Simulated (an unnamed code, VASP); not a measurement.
# Two plane-wave programs on As

```xyz
4
Lattice="1.8428 -7.9993 0.0000 1.8428 7.9993 0.0000 0.0000 0.0000 4.9367" Properties=species:S:1:pos:R:3 pbc="T T T"
As    1.8428    6.8057    4.5548
As    1.8428   -1.1936    2.8503
As    1.8428   -6.8057    0.3819
As    1.8428    1.1936    2.0865
```

Alike in both runs: functional revPBE; k mesh 9 × 9 × 7; occupations fermi-dirac, width 0.1 eV; no spin polarisation.

The unnamed code relaxed the structure, and its values are those at the end. VASP's run is a single point on that final structure, the one shown.

|  | VASP | unnamed code |
| --- | --- | --- |
| version | VASP 6.6.1 | unnamed code |
| potentials or method | VASP PAW PBE potentials, release 64 (As) | plane waves (420 eV) with PAW, scalar-relativistic |
| plane-wave cutoff (eV) | 520 | 420 |
| valence electrons in the cell | 20 | 60 |

The unnamed code gave:

```
pressure (GPa)                     : 0.0
rms of the force components (eV/Å) : 0.000
```

Estimate VASP's values.

pressure (GPa): 0.2; rms of the force components (eV/Å): 0.027.

VASP's potentials were made for PBE, not for revPBE. With one functional, cell and mesh, what is left measures potentials, basis and numerics. VASP's potentials hold 20 valence electrons a cell and the unnamed code's 60, so a difference there can come from the potentials and not from the codes.
